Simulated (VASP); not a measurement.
# BAs in VASP: single point with PBE

Aim: the single point of BAs with PBE.

Program: VASP 6.6.1. These are calculated values, not measurements. Logs are shortened: lines on timing, memory, paths and dates and some standing lists are left out, and cuts for length are marked.

## Step 1: The cell of the first run

The cell holds a sheet with vacuum, 2 atoms: a = 3.375 Å, b = 3.375 Å, c = 16.000 Å, α = 90.00°, β = 90.00°, γ = 120.00°.

## Step 2: Single point, PBE, non-collinear spin, zero start, spin-orbit coupling

File INCAR:

```
SYSTEM = BAs
PREC = Accurate ; ENCUT = 420
EDIFF = 1E-6 ; ISMEAR = 0
SIGMA = 0.03 ; LREAL = .FALSE.
LASPH = .TRUE. ; NELM = 200
ALGO = Normal ; ISIF = 2
LWAVE = .FALSE. ; LCHARG = .TRUE.
LNONCOLLINEAR = .TRUE. ; MAGMOM = 0 0 0 0 0 0
LORBIT = 11 ; LSORBIT = .TRUE.
GGA_COMPAT = .FALSE. ; LORBMOM = .TRUE.
LDIPOL = .TRUE. ; IDIPOL = 3
DIPOL = 0.5 0.5 0.500 ; GGA = PE
LVHAR = .TRUE. ; LVACPOTAV = .TRUE.
NBANDS = 20 ; NELMDL = -8
```

File KPOINTS:

```
regular mesh
0
G
  12 12 1
  0 0 0
```

File POSCAR:

```
BAs
1.0
    3.3751406870      0.0000000000      0.0000000000
   -1.6875703435      2.9229575763      0.0000000000
    0.0000000000      0.0000000000     16.0000000000
B As
1 1
Direct
    0.3333333333      0.6666666667      0.5000000000
    0.6666666667      0.3333333333      0.5000000000
```

Potentials or basis: VASP PAW PBE potentials, release 64 (B, As).

Run with:

```sh
$ cat potpaw_PBE.64/B/POTCAR potpaw_PBE.64/As/POTCAR > POTCAR
$ mpirun -np 1 vasp_ncl > vasp.out
```

OUTCAR:

```text
SYSTEM = BAs
   PREC = Accurate
   ENCUT = 420
   EDIFF = 1E-6
   ISMEAR = 0
   LREAL = .FALSE.
   LASPH = .TRUE.
   NELM = 200
   ISIF = 2
   LNONCOLLINEAR = .TRUE.
   LORBIT = 11
   LSORBIT = .TRUE.
   GGA = PE
   NELMDL = -8

 ion  position               nearest neighbor table
   1  0.333  0.667  0.500-   2 1.95   2 1.95   2 1.95
   2  0.667  0.333  0.500-   1 1.95   1 1.95   1 1.95

  LATTYP: Found a hexagonal cell.
 ALAT       =     3.3751406870
 C/A-ratio  =     4.7405431310

  Lattice vectors:

 A1 = (   3.3751406870,   0.0000000000,   0.0000000000)
 A2 = (  -1.6875703435,   2.9229575763,   0.0000000000)
 A3 = (   0.0000000000,   0.0000000000,  16.0000000000)

Analysis of symmetry for initial positions (statically):
=====================================================================
 Subroutine PRICEL returns:
 Original cell was already a primitive cell.

 Routine SETGRP: Setting up the symmetry group for a
 hexagonal supercell.

 Subroutine GETGRP returns: Found 12 space group operations
 (whereof 12 operations were pure point group operations)
 out of a pool of 24 trial point group operations.

The static configuration has the point symmetry D_3h.

Analysis of symmetry for dynamics (positions and initial velocities):
=====================================================================
 Subroutine PRICEL returns:
 Original cell was already a primitive cell.

 Routine SETGRP: Setting up the symmetry group for a
 hexagonal supercell.

 Subroutine GETGRP returns: Found 12 space group operations
 (whereof 12 operations were pure point group operations)
 out of a pool of 24 trial point group operations.

The dynamic configuration has the point symmetry D_3h.

Analysis of structural, dynamic, and magnetic symmetry:
=====================================================================
 Subroutine PRICEL returns:
 Original cell was already a primitive cell.

 Routine SETGRP: Setting up the symmetry group for a
 hexagonal supercell.

 Subroutine GETGRP returns: Found 12 space group operations
 (whereof 12 operations were pure point group operations)
 out of a pool of 24 trial point group operations.

The overall configuration has the point symmetry D_3h.

 Subroutine INISYM returns: Found 12 space group operations
 (whereof 12 operations are pure point group operations),
 and found     1 'primitive' translations

----------------------------------------------------------------------------------------

                                     Primitive cell

  volume of cell :     157.8463

[... 728 lines left out ...]
    total drift:                                0.000000     -0.000000      0.000000

  FREE ENERGIE OF THE ION-ELECTRON SYSTEM (eV)
  ---------------------------------------------------
  free  energy   TOTEN  =       -10.6516342335 eV

  energy  without entropy=      -10.6516342335  energy(sigma->0) =      -10.65163423

 vacuum level on the upper side and lower side of the slab         1.842         1.842

 orbital moment (x)

 # of ion     p       d       tot
 ----------------------------------------
  1         0.000   0.000   0.000
  2         0.000  -0.000  -0.000
 ----------------------------------------
            0.000  -0.000   0.000

 orbital moment (y)

 # of ion     p       d       tot
 ----------------------------------------
  1        -0.000   0.000  -0.000
  2         0.000   0.000   0.000
 ----------------------------------------
           -0.000   0.000  -0.000

 orbital moment (z)

 # of ion     p       d       tot
 ----------------------------------------
  1         0.000   0.000   0.000
  2         0.000   0.000   0.000
 ----------------------------------------
            0.000   0.000   0.000

 Spin-Orbit-Coupling matrix elements

 Ion:    1  E_soc:     -0.0000277
 l=   1
     0.0000000    -0.0000061    -0.0000016
    -0.0000061     0.0000000    -0.0000061
    -0.0000016    -0.0000061     0.0000000
 l=   2
     0.0000000     0.0000000     0.0000000     0.0000000     0.0000000
     0.0000000     0.0000000     0.0000000     0.0000000     0.0000000
     0.0000000     0.0000000     0.0000000     0.0000000     0.0000000
     0.0000000     0.0000000     0.0000000     0.0000000     0.0000000
     0.0000000     0.0000000     0.0000000     0.0000000     0.0000000
 l=   3
     0.0000000     0.0000000     0.0000000     0.0000000     0.0000000     0.0000000     0.0000000
     0.0000000     0.0000000     0.0000000     0.0000000     0.0000000     0.0000000     0.0000000
     0.0000000     0.0000000     0.0000000     0.0000000     0.0000000     0.0000000     0.0000000
     0.0000000     0.0000000     0.0000000     0.0000000     0.0000000     0.0000000     0.0000000
     0.0000000     0.0000000     0.0000000     0.0000000     0.0000000     0.0000000     0.0000000
     0.0000000     0.0000000     0.0000000     0.0000000     0.0000000     0.0000000     0.0000000
     0.0000000     0.0000000     0.0000000     0.0000000     0.0000000     0.0000000     0.0000000

 Ion:    2  E_soc:     -0.0215635
 l=   1
     0.0000000    -0.0037004    -0.0033105
    -0.0037004     0.0000000    -0.0037004
    -0.0033105    -0.0037004     0.0000000
 l=   2
     0.0000000    -0.0000059     0.0000000    -0.0000059    -0.0000373
    -0.0000059     0.0000000    -0.0000041    -0.0000013    -0.0000059
     0.0000000    -0.0000041     0.0000000    -0.0000041     0.0000000
    -0.0000059    -0.0000013    -0.0000041     0.0000000    -0.0000059
    -0.0000373    -0.0000059     0.0000000    -0.0000059     0.0000000
 l=   3
     0.0000000     0.0000000     0.0000000     0.0000000     0.0000000     0.0000000     0.0000000
     0.0000000     0.0000000     0.0000000     0.0000000     0.0000000     0.0000000     0.0000000
     0.0000000     0.0000000     0.0000000     0.0000000     0.0000000     0.0000000     0.0000000
     0.0000000     0.0000000     0.0000000     0.0000000     0.0000000     0.0000000     0.0000000
     0.0000000     0.0000000     0.0000000     0.0000000     0.0000000     0.0000000     0.0000000
     0.0000000     0.0000000     0.0000000     0.0000000     0.0000000     0.0000000     0.0000000
     0.0000000     0.0000000     0.0000000     0.0000000     0.0000000     0.0000000     0.0000000

 total charge

# of ion       s       p       d       tot
------------------------------------------
    1        0.683   1.163   0.000   1.846
    2        1.167   1.715   0.072   2.954
--------------------------------------------------
tot          1.850   2.878   0.072   4.800

 magnetization (x)

# of ion       s       p       d       tot
------------------------------------------
    1        0.000  -0.000   0.000  -0.000
    2        0.000   0.000  -0.000   0.000
--------------------------------------------------
tot          0.000   0.000  -0.000   0.000

 magnetization (y)

# of ion       s       p       d       tot
------------------------------------------
    1        0.000   0.000   0.000   0.000
    2        0.000   0.000   0.000   0.000
--------------------------------------------------
tot          0.000   0.000   0.000   0.000

 magnetization (z)

# of ion       s       p       d       tot
------------------------------------------
    1        0.000  -0.000   0.000   0.000
    2       -0.000   0.000   0.000  -0.000
--------------------------------------------------
tot          0.000  -0.000   0.000  -0.000
```

It took 5.3 min on 1 thread of Intel Xeon 8259CL, shared host; peak memory 0.54 GiB.

Results:

```
Free energy                                           : -10.6516 eV
Net moment                                            : 0.00 μB per cell
Valence electrons inside the program's atomic spheres : B 1.85; As 2.95
```

Moments on the atoms (μB; x, y, z):
```
B   0.00 0.00 0.00
As  0.00 0.00 0.00
```
